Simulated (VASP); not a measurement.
# Ru (P6_3/mmc) in VASP: further runs

The runs below take Ru through single point, with PBE.

Program: VASP 6.6.1. These are calculated values, not measurements. Logs are shortened: lines on timing, memory, paths and dates and some standing lists are left out, and cuts for length are marked.

## 1. The cell of the first run

The structure is hexagonal, space group P6_3/mmc (No. 194). The conventional cell has a = 2.720 Å, b = 2.720 Å, c = 4.296 Å, α = 90.00°, β = 90.00°, γ = 120.00°. Ru (site symmetry -6m2) has 12 Ru at 2.66 to 2.72 Å within 3.5 Å.

## 2. Single point, PBE

INCAR

```
PREC = Accurate
ENCUT = 500
EDIFF = 1E-6
ISMEAR = 0
SIGMA = 0.1
LREAL = False
LASPH = True
NELM = 120
ALGO = Normal
ISIF = 2
LWAVE = False
LCHARG = False
GGA = PE
NBANDS = 21
GGA_COMPAT = False
```

KPOINTS

```
regular mesh
0
Gamma
  18 18 10
```

POSCAR

```
Ru
1.0
    2.7197223113      0.0000000000      0.0000000000
   -1.3598611557      2.3553486128      0.0000000000
    0.0000000000      0.0000000000      4.2964949780
Ru
2
Direct
    0.3333333333      0.6666666667      0.2500000000
    0.6666666667      0.3333333333      0.7500000000
```

Potentials or basis: VASP PAW PBE potentials, release 64 (Ru_pv).

The run is started by

```console
> cat potpaw_PBE.64/Ru_pv/POTCAR > POTCAR
> mpirun -np 1 vasp_std > vasp.out
```

OUTCAR:

```text
PREC = Accurate
   ENCUT = 500
   EDIFF = 1E-6
   ISMEAR = 0
   LREAL = False
   LASPH = True
   NELM = 120
   ISIF = 2
   GGA = PE

 ion  position               nearest neighbor table
   1  0.333  0.667  0.250-   2 2.66   2 2.66   2 2.66   2 2.66   2 2.66   2 2.66
   2  0.667  0.333  0.750-   1 2.66   1 2.66   1 2.66   1 2.66   1 2.66   1 2.66

  LATTYP: Found a hexagonal cell.
 ALAT       =     2.7197223113
 C/A-ratio  =     1.5797550214

  Lattice vectors:

 A1 = (   2.7197223113,   0.0000000000,   0.0000000000)
 A2 = (  -1.3598611557,   2.3553486128,   0.0000000000)
 A3 = (   0.0000000000,   0.0000000000,   4.2964949780)

Analysis of symmetry for initial positions (statically):
=====================================================================
 Subroutine PRICEL returns:
 Original cell was already a primitive cell.

 Routine SETGRP: Setting up the symmetry group for a
 hexagonal supercell.

 Subroutine GETGRP returns: Found 24 space group operations
 (whereof 12 operations were pure point group operations)
 out of a pool of 24 trial point group operations.

The static configuration has the point symmetry D_3d.
 The point group associated with its full space group is D_6h.

Analysis of symmetry for dynamics (positions and initial velocities):
=====================================================================
 Subroutine PRICEL returns:
 Original cell was already a primitive cell.

 Routine SETGRP: Setting up the symmetry group for a
 hexagonal supercell.

 Subroutine GETGRP returns: Found 24 space group operations
 (whereof 12 operations were pure point group operations)
 out of a pool of 24 trial point group operations.

The dynamic configuration has the point symmetry D_3d.
 The point group associated with its full space group is D_6h.

 Subroutine INISYM returns: Found 24 space group operations
 (whereof 12 operations are pure point group operations),
 and found     1 'primitive' translations

----------------------------------------------------------------------------------------

                                     Primitive cell

  volume of cell :      27.5229

  direct lattice vectors                    reciprocal lattice vectors
     2.719722311  0.000000000  0.000000000     0.367684596  0.212282801  0.000000000
    -1.359861156  2.355348613  0.000000000     0.000000000  0.424565601  0.000000000
     0.000000000  0.000000000  4.296494978     0.000000000  0.000000000  0.232747857

  length of vectors
     2.719722311  2.719722311  4.296494978     0.424565601  0.424565601  0.232747857

  position of ions in fractional coordinates (direct lattice)
     0.333333333  0.666666667  0.250000000
     0.666666667  0.333333333  0.750000000

  ion indices of the primitive-cell ions
   primitive index   ion index
                 1           1
                 2           2

----------------------------------------------------------------------------------------

 KPOINTS: regular mesh

Automatic generation of k-mesh.
 Grid dimensions read from file:
 generate k-points for:   18   18   10

 Generating k-lattice:

  Cartesian coordinates                     Fractional coordinates (reciprocal lattice)
     0.020426922  0.011793489  0.000000000     0.055555556  0.000000000  0.000000000
     0.000000000  0.023586978  0.000000000     0.000000000  0.055555556  0.000000000
     0.000000000  0.000000000  0.023274786     0.000000000  0.000000000  0.100000000

  Length of vectors
     0.023586978  0.023586978  0.023274786

  Shift w.r.t. Gamma in fractional coordinates (k-lattice)
     0.000000000  0.000000000  0.000000000

 Subroutine IBZKPT returns following result:
 ===========================================

 Found    222 irreducible k-points:

 Following reciprocal coordinates:
            Coordinates               Weight
  0.000000  0.000000  0.000000      1.000000
  0.055556  0.000000  0.000000      6.000000
  0.111111  0.000000  0.000000      6.000000
  0.166667  0.000000  0.000000      6.000000
  0.222222  0.000000  0.000000      6.000000
  0.277778  0.000000  0.000000      6.000000
[... 16 lines left out ...]
  0.333333  0.111111  0.000000     12.000000
  0.388889  0.111111  0.000000     12.000000
 [... further k-points ...]
   k-points           NKPTS =    222   k-points in BZ     NKDIM =    222   number of bands    NBANDS=     21
   number of dos      NEDOS =    301   number of ions     NIONS =      2
   total plane-waves  NPLWV =  12800
   dimension x,y,z NGX =    20 NGY =   20 NGZ =   32
   dimension x,y,z NGXF=    40 NGYF=   40 NGZF=   64
   ions per type =               2
   NGX,Y,Z   is equivalent  to a cutoff of  12.23, 12.23, 12.38 a.u.
   NGXF,Y,Z  is equivalent  to a cutoff of  24.45, 24.45, 24.76 a.u.
 SYSTEM =  unknown system
   PREC   = accura    normal or accurate (medium, high low for compatibility)
   ISTART =      0    job   : 0-new  1-cont  2-samecut
   ICHARG =      2    charge: 1-file 2-atom 10-const
   ISPIN  =      1    spin polarized calculation?
   LNONCOLLINEAR =      F non collinear calculations
   LSORBIT =      F    spin-orbit coupling
   LASPH  =      T    aspherical Exc in radial PAW
   ENCUT  =  500.0 eV  36.75 Ry    6.06 a.u.   4.96  4.96  7.83*2*pi/ulx,y,z
   NELM   =    120;   NELMIN=  2; NELMDL= -5     # of ELM steps
   EDIFF  = 0.1E-05   stopping-criterion for ELM
   LREAL  =      F    real-space projection
   EDIFFG = 0.1E-04   stopping-criterion for IOM
   NSW    =      0    number of steps for IOM
   IBRION =     -1    ionic relax: 0-MD 1-quasi-New 2-CG
   NFREE  =      0    steps in history (QN), initial steepest desc. (CG)
   ISIF   =      2    stress and relaxation
   ISYM   =      2    0-nonsym 1-usesym 2-fastsym
   POTIM  = 0.5000    time-step for ionic-motion
   TEBEG  =    0.0;   TEEND  =   0.0 temperature during run
   PSTRESS=    0.0 pullay stress
   NELECT =      28.0000    total number of electrons
   NUPDOWN=      -1.0000    fix difference up-down
   EMIN   =  10.00;   EMAX   =-10.00  energy-range for DOS
   EFERMI =   0.00;   METHOD = LEGACY
   ISMEAR =     0;   SIGMA  =   0.10  broadening in eV -4-tet -1-fermi 0-gaus
   EFERMI_NEDOS =   21; number of points for ismear=-14 and -15
   IALGO  =     38    algorithm
   IMIX   =      4    mixing-type and parameters
     AMIX     =   0.40;   BMIX     =  1.00
     AMIX_MAG =   1.60;   BMIX_MAG =  1.00
  volume/ion in A,a.u.               =      13.76        92.87
  Fermi-wavevector in a.u.,A,eV,Ry     =   1.646504  3.111442 36.885065  2.710976
  Thomas-Fermi vector in A             =   2.736121
   LORBIT       =      0    0 simple, 1 ext, 2 COOP (PROOUT), +10 PAW based schemes
   GGA     = PE    functional components
   LHFCALC =     F    Hartree Fock is set to
   AEXX    =    0.0000 exact exchange contribution
   IVDW    =     0    specifies the selected vdW correction
   LEPSILON=     F    determine dielectric tensor
   LRPA    =     F    only Hartree local field effects (RPA)
 non-spin polarized calculation
 Gauss-broadening in eV      SIGMA  =   0.10
  energy-cutoff  :      500.00
  volume of cell :       27.52
 maximum number of plane-waves:       732
 NGX is ok and might be reduce to    20

 number of electron      28.0000013 magnetization

 Free energy of the ion-electron system (eV)
  ---------------------------------------------------
  ext. energy  EPLUGINS =         0.00000000
  ---------------------------------------------------
  free energy    TOTEN  =       -18.47175874 eV

  energy without entropy =      -18.46244813  energy(sigma->0) =      -18.46710344

 E-fermi :  12.5893     XC(G=0): -14.0357

 val. band max:       12.5868198271   @ k =   0.1667   0.1111   0.3000
 cond. band min:      12.5917137275   @ k =   0.4444   0.1111   0.5000
 fundamental gap:      0.0048939004
 Fermi energy:        12.5892973774

 k-point     1 :       0.0000    0.0000    0.0000
  band No.  band energies     occupation
      1     -31.0034      2.00000
      2     -30.1098      2.00000
      3     -30.1098      2.00000
      4     -29.9452      2.00000
      5     -29.9452      2.00000
      6     -29.9058      2.00000
[... 13 lines left out ...]
     20      23.0362      0.00000
     21      23.0498      0.00000

 k-point     2 :       0.0556    0.0000    0.0000
  band No.  band energies     occupation
      1     -30.9933      2.00000
      2     -30.1312      2.00000
      3     -30.1171      2.00000
      4     -29.9676      2.00000
      5     -29.9481      2.00000
      6     -29.9105      2.00000
[... 13 lines left out ...]
     20      23.0362      0.00000
     21      23.0490      0.00000

 k-point     3 :       0.1111    0.0000    0.0000
  band No.  band energies     occupation
      1     -30.9636      2.00000
      2     -30.1927      2.00000
      3     -30.1377      2.00000
      4     -30.0314      2.00000
      5     -29.9568      2.00000
      6     -29.9247      2.00000
[... 13 lines left out ...]
     20      23.0362      0.00000
     21      23.0468      0.00000

 k-point     4 :       0.1667    0.0000    0.0000
  band No.  band energies     occupation
      1     -30.9161      2.00000
      2     -30.2871      2.00000
      3     -30.1685      2.00000
      4     -30.1275      2.00000
      5     -29.9707      2.00000
      6     -29.9484      2.00000
[... 13 lines left out ...]
     20      23.0361      0.00000
     21      23.0444      0.00000

 k-point     5 :       0.2222    0.0000    0.0000
  band No.  band energies     occupation
      1     -30.8537      2.00000
      2     -30.4028      2.00000
      3     -30.2427      2.00000
      4     -30.2052      2.00000
      5     -29.9887      2.00000
      6     -29.9814      2.00000
[... 13 lines left out ...]
     20      23.0361      0.00000
     21      23.0422      0.00000
[... 382 lines left out ...]
     20      23.0360      0.00000
     21      23.0408      0.00000

 k-point    22 :       0.2778    0.1111    0.0000
  band No.  band energies     occupation
      1     -30.6798      2.00000
      2     -30.6289      2.00000
      3     -30.5006      2.00000
      4     -30.2908      2.00000
      5     -30.0867      2.00000
      6     -30.0762      2.00000
[... 13 lines left out ...]
     20      23.0351      0.00000
     21      23.0371      0.00000

 k-point    23 :       0.3333    0.1111    0.0000
  band No.  band energies     occupation
      1     -30.7171      2.00000
      2     -30.6048      2.00000
      3     -30.5601      2.00000
      4     -30.3358      2.00000
      5     -30.1390      2.00000
      6     -30.0963      2.00000
[... 13 lines left out ...]
     20      23.0358      0.00000
     21      23.2973      0.00000

 k-point    24 :       0.3889    0.1111    0.0000
  band No.  band energies     occupation
      1     -30.7745      2.00000
      2     -30.5988      2.00000
      3     -30.5440      2.00000
      4     -30.3647      2.00000
      5     -30.1849      2.00000
      6     -30.1094      2.00000
[... 13 lines left out ...]
     20      23.0354      0.00000
     21      23.6462      0.00000

 [... further k-points ...]

------------------------ aborting loop because EDIFF is reached ----------------------------------------

  FORCE on cell =-STRESS in cart. coord.  units (eV):
  Direction    XX          YY          ZZ          XY          YZ          ZX
  --------------------------------------------------------------------------------------
  -------------------------------------------------------------------------------------
  Total        0.0006501      0.0006501      0.0013750     -0.0000000      0.0000000      0.0000000
  in kB        0.0378463      0.0378463      0.0800446     -0.0000000      0.0000000      0.0000000
  external PRESSURE =       0.0519124 kB  Pullay stress =       0.0000000 kB

 VOLUME and BASIS-vectors are now :
 -----------------------------------------------------------------------------
  energy-cutoff  :      500.00
  volume of cell :       27.52
      direct lattice vectors                 reciprocal lattice vectors
     2.719722311  0.000000000  0.000000000     0.367684596  0.212282801  0.000000000
    -1.359861156  2.355348613  0.000000000     0.000000000  0.424565601  0.000000000
     0.000000000  0.000000000  4.296494978     0.000000000  0.000000000  0.232747857

 POSITION                                       TOTAL-FORCE (eV/Angst)
 -----------------------------------------------------------------------------------
     -0.00000      1.57023      1.07412         0.000000      0.000000      0.000000
      1.35986      0.78512      3.22237        -0.000000     -0.000000      0.000000
 -----------------------------------------------------------------------------------
    total drift:                               -0.000000      0.000000     -0.000000

  FREE ENERGIE OF THE ION-ELECTRON SYSTEM (eV)
  ---------------------------------------------------
  free  energy   TOTEN  =       -18.4717587422 eV

  energy  without entropy=      -18.4624481305  energy(sigma->0) =      -18.46710344
```

Wall time 63 s (1 thread of Intel Xeon (Emerald Rapids), shared host); peak memory 0.21 GiB.

Results:

* Free energy: -18.4718 eV
* Pressure: 0.0 GPa
* Band gap on the k mesh: zero (bands 14 and 15 overlap by 3.07 eV)

## 3. Single point, PBE

INCAR

```
ALGO = Normal
EDIFF = 1E-6
ENCUT = 500
GGA = PE
GGA_COMPAT = False
ISIF = 2
ISMEAR = 0
LASPH = True
LCHARG = False
LREAL = False
LWAVE = False
NBANDS = 21
NELM = 120
PREC = Accurate
SIGMA = 0.1
```

KPOINTS

```
k-points
0
Gamma
  9 9 6
```

POSCAR

```
Ru
1.0
    2.7183226922      0.0000000000      0.0000000000
   -1.3591613461      2.3541365071      0.0000000000
    0.0000000000      0.0000000000      4.2979798048
Ru
2
Direct
    0.3333333333      0.6666666667      0.2500000000
    0.6666666667      0.3333333333      0.7500000000
```

Potentials or basis: VASP PAW PBE potentials, release 64 (Ru_pv).

The run is started by

```console
> cat potpaw_PBE.64/Ru_pv/POTCAR > POTCAR
> mpirun -np 1 vasp_std > vasp.out
```

OUTCAR:

```text
EDIFF = 1E-6
   ENCUT = 500
   GGA = PE
   ISIF = 2
   ISMEAR = 0
   LASPH = True
   LREAL = False
   NELM = 120
   PREC = Accurate

 ion  position               nearest neighbor table
   1  0.333  0.667  0.250-   2 2.66   2 2.66   2 2.66   2 2.66   2 2.66   2 2.66
   2  0.667  0.333  0.750-   1 2.66   1 2.66   1 2.66   1 2.66   1 2.66   1 2.66

  LATTYP: Found a hexagonal cell.
 ALAT       =     2.7183226922
 C/A-ratio  =     1.5811146400

  Lattice vectors:

[... 765 lines left out ...]

------------------------ aborting loop because EDIFF is reached ----------------------------------------

  FORCE on cell =-STRESS in cart. coord.  units (eV):
  Direction    XX          YY          ZZ          XY          YZ          ZX
  --------------------------------------------------------------------------------------
  -------------------------------------------------------------------------------------
  Total        0.0067078      0.0067078      0.0099745      0.0000000      0.0000000      0.0000000
  in kB        0.3907471      0.3907471      0.5810363      0.0000000      0.0000000      0.0000000
  external PRESSURE =       0.4541768 kB  Pullay stress =       0.0000000 kB

 VOLUME and BASIS-vectors are now :
 -----------------------------------------------------------------------------
  energy-cutoff  :      500.00
  volume of cell :       27.50
      direct lattice vectors                 reciprocal lattice vectors
     2.718322692  0.000000000  0.000000000     0.367873911  0.212392102  0.000000000
    -1.359161346  2.354136507  0.000000000     0.000000000  0.424784203  0.000000000
     0.000000000  0.000000000  4.297979805     0.000000000  0.000000000  0.232667450

 POSITION                                       TOTAL-FORCE (eV/Angst)
 -----------------------------------------------------------------------------------
     -0.00000      1.56942      1.07449        -0.000000      0.000000      0.000000
      1.35916      0.78471      3.22348         0.000000     -0.000000      0.000000
 -----------------------------------------------------------------------------------
    total drift:                               -0.000000      0.000000     -0.000000

  FREE ENERGIE OF THE ION-ELECTRON SYSTEM (eV)
  ---------------------------------------------------
  free  energy   TOTEN  =       -18.4880012224 eV

  energy  without entropy=      -18.4835838371  energy(sigma->0) =      -18.48579253
```

stdout:

```text
POSCAR found type information on POSCAR Ru
 POSCAR found :  1 types and       2 ions
 scaLAPACK will be used
 LDA part: xc-table for (Slater+PW92), standard interpolation
 POSCAR, INCAR and KPOINTS ok, starting setup
 FFT: planning ... GRIDC
 FFT: planning ... GRID_SOFT
 FFT: planning ... GRID
 WAVECAR not read
 entering main loop
```

Wall time 15 s (1 thread of Intel Xeon (Emerald Rapids), shared host); peak memory 0.15 GiB.

Results:

- Free energy: -18.4880 eV
- Pressure: 0.0 GPa
- Band gap on the k mesh: zero (bands 14 and 15 overlap by 2.98 eV)

Levels at points of the mesh, in eV from the Fermi level:
```
           k point  band 11  band 12  band 13  band 14  band 15  band 16  band 17  band 18
(0.00, 0.00, 0.00)    -2.41    -1.94    -1.94    -1.42    -1.42     1.11     1.11     1.25
(0.00, 0.00, 0.50)    -2.77    -2.77    -2.71    -2.71     0.48     0.48     0.48     0.48
```

The gap in the log of VASP goes by the Fermi energy; the results here count the filled bands.